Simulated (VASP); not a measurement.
Wanted: the native input for a VASP 6.6.1 run.

```yaml
Task: relaxation of cell and atoms
Functional: PBE
Potentials_or_basis: VASP PAW PBE potentials, release 64 (Zr_sv, Cl)
Cutoff: 500 eV
k_mesh: 3 × 3 × 3
Occupations: gaussian, width 0.2 eV
Spin: no spin polarisation
Dipole_correction: no
Further_INCAR_settings: ALGO = Normal; EDIFF = 1e-07; IBRION = 2; EDIFFG = -0.08; NSW = 36; ISIF = 3
```

The structure of Zr2Cl lies in POSCAR:

```
Zr2Cl
1.0
    5.1844058800      0.0000000000      0.0000000000
    0.0000000000      5.1844058800      0.0000000000
    0.0000000000      0.0000000000      4.9847765300
Zr Cl
4 2
Direct
    0.2440602500      0.7440602500      0.5000000000
    0.7559397500      0.2559397500      0.5000000000
    0.2559397500      0.2440602500      0.5000000000
    0.7440602500      0.7559397500      0.5000000000
    0.0000000000      0.5000000000      0.0000000000
    0.5000000000      0.0000000000      0.0000000000
```

The cell was generated, and may not be a known phase.

These files were run (other wordings do the same):

INCAR

```
SYSTEM = Zr2Cl
PREC = Accurate ; ENCUT = 500
EDIFF = 1E-7 ; ISMEAR = 0
SIGMA = 0.2 ; LREAL = .False.
LASPH = .True. ; NELM = 120
ALGO = Normal ; ISIF = 3
LWAVE = .False. ; LCHARG = .False.
GGA = PE ; IBRION = 2
NSW = 36 ; EDIFFG = -0.08
GGA_COMPAT = .False. ; NELMIN = 4
```

KPOINTS

```
regular mesh
0
Gamma
  3 3 3
  0 0 0
```

Potentials or basis: VASP PAW PBE potentials, release 64 (Zr_sv, Cl).

The run is started by

```console
$ cat potpaw_PBE.64/Zr_sv/POTCAR potpaw_PBE.64/Cl/POTCAR > POTCAR
$ mpirun -np 1 vasp_std > vasp.out
```

Results of the run:

```yaml
Relaxed_volume: 26.33 Å³/atom
Relaxed_cell: a = 5.649 Å, b = 5.649 Å, c = 4.951 Å, α = 90.00°, β = 90.00°, γ = 90.00°
Space_group_after_relaxing_to_0.1_Å: P4/mbm (No. 127)
Energy_gained_by_relaxing: 416.0 meV/atom
Ionic_steps: 32
Pressure_after_relaxing: -0.3 GPa
Largest_force_after_relaxing: 0.063 eV/Å
Band_gap_on_the_k_mesh: zero (bands 31 and 32 overlap by 0.57 eV)
```

Caveat: the k points lie up to 0.42 Å⁻¹ apart in the final cell, too coarse for converged energies and pressures of a metal; the volume moved by over 15 % at a fixed basis, so the end points are rough; the relaxation stopped at a loose force limit of 0.08 eV/Å, so its end isn't a converged minimum.

It took 18 min on 1 thread of Intel(R) Xeon(R) Processor (Emerald Rapids), with other jobs on the host, peak memory 0.24 GiB.
